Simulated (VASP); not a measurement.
The system is MgO.

```xyz
4
Lattice="3.2882 0.0000 0.0000 -1.6441 2.8477 0.0000 0.0000 0.0000 5.0344" Properties=species:S:1:pos:R:3 pbc="T T T"
Mg    0.0000    1.8985   -0.0495
Mg    1.6441    0.9492    2.4677
O     0.0000    1.8985    1.9374
O     1.6441    0.9492    4.4546
```

Base run:

- Program: VASP 6.6.1
- Functional: LDA
- Potentials or basis: VASP PAW LDA potentials, release 64 (Mg, O)
- Cutoff: 520 eV
- k mesh: 12 × 12 × 6
- Occupations: gaussian, width 0.01 eV
- Spin: no spin polarisation

Its results: band gap on the k mesh 3.43 eV; pressure -4.8 GPa.

The run is repeated on the same cell with these changes: functional from LDA to r2SCAN; potentials or basis from VASP PAW LDA potentials, release 64 (Mg, O) to VASP PAW PBE potentials, release 64 (Mg, O). What comes out?

Band gap on the k mesh 4.21 eV; pressure -0.5 GPa.

Caveats: the structure was generated, so it needn't be the stable form of MgO; the cell stands under tension (at least some runs); the PAW data sets were made with another functional, which shifts forces and pressure a little (at least some runs).

A k mesh can miss the band edges.

Wall times with 4 atoms in the input: LDA single point, 34 s; r2SCAN single point, 98 s. They ran on one MPI rank of Intel Xeon Platinum 8375C (Ice Lake). Launch command: `mpirun -np 1 vasp_std > vasp.out`. Each time covers all that its run computed. The hosts were shared, so the times are rough.
